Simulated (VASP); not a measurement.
Wanted: the native input for a VASP 6.6.1 run.

* Task: single point
* Functional: PBE
* Potentials or basis: VASP PAW PBE potentials, release 64 (Si, W_sv)
* Cutoff: 520 eV
* k mesh: 4 × 4 × 3
* Occupations: methfessel-paxton, width 0.1 eV
* Spin: no spin polarisation
* Dipole correction: no
* Further INCAR settings: ALGO = Normal; EDIFF = 1e-06; NBANDS = 56

The structure of Si2W lies in POSCAR:

```
Si2W
1.0
    3.2292007286      3.2292007286      0.0000000000
   -3.2292007286      3.2292007286      0.0000000000
    0.0000000000      0.0000000000      7.8679106441
Si W
8 4
Direct
    0.0000000000      0.0000000000      0.3345207121
    0.0000000000      0.5000000000      0.8345207121
    0.5000000000      0.0000000000      0.8345207121
    0.5000000000      0.5000000000      0.3345207121
    0.0000000000      0.0000000000      0.6654792879
    0.0000000000      0.5000000000      0.1654792879
    0.5000000000      0.0000000000      0.1654792879
    0.5000000000      0.5000000000      0.6654792879
    0.0000000000      0.0000000000      0.0000000000
    0.0000000000      0.5000000000      0.5000000000
    0.5000000000      0.0000000000      0.5000000000
    0.5000000000      0.5000000000      0.0000000000
```

The input as run:

INCAR

```
SYSTEM = Si2W
ALGO = Normal
EDIFF = 1E-6
ENCUT = 520
GGA = PE
ISIF = 2
ISMEAR = 1
LASPH = .True.
LCHARG = .False.
LREAL = .False.
LWAVE = .False.
NBANDS = 56
NELM = 100
PREC = Accurate
SIGMA = 0.1
```

KPOINTS

```
k-points
0
Gamma
  4 4 3
  0 0 0
```

Potentials or basis: VASP PAW PBE potentials, release 64 (Si, W_sv).

Launch:

```bash
$ cat potpaw_PBE.64/Si/POTCAR potpaw_PBE.64/W_sv/POTCAR > POTCAR
$ mpirun -np 1 vasp_std > vasp.out
```

Results of the run:

```json
{
 "Pressure": "0.0 GPa",
 "Largest force": "0.031 eV/Å",
 "Band gap on the k mesh": "zero (bands 44 and 45 overlap by 1.04 eV)"
}
```

Caveat: spin-orbit coupling is left out, which moves the levels of the heavy elements.

Run time: 86 s on 1 thread of AMD EPYC 7R13 Processor (Zen 3), with other jobs on the host, peak memory 0.27 GiB.
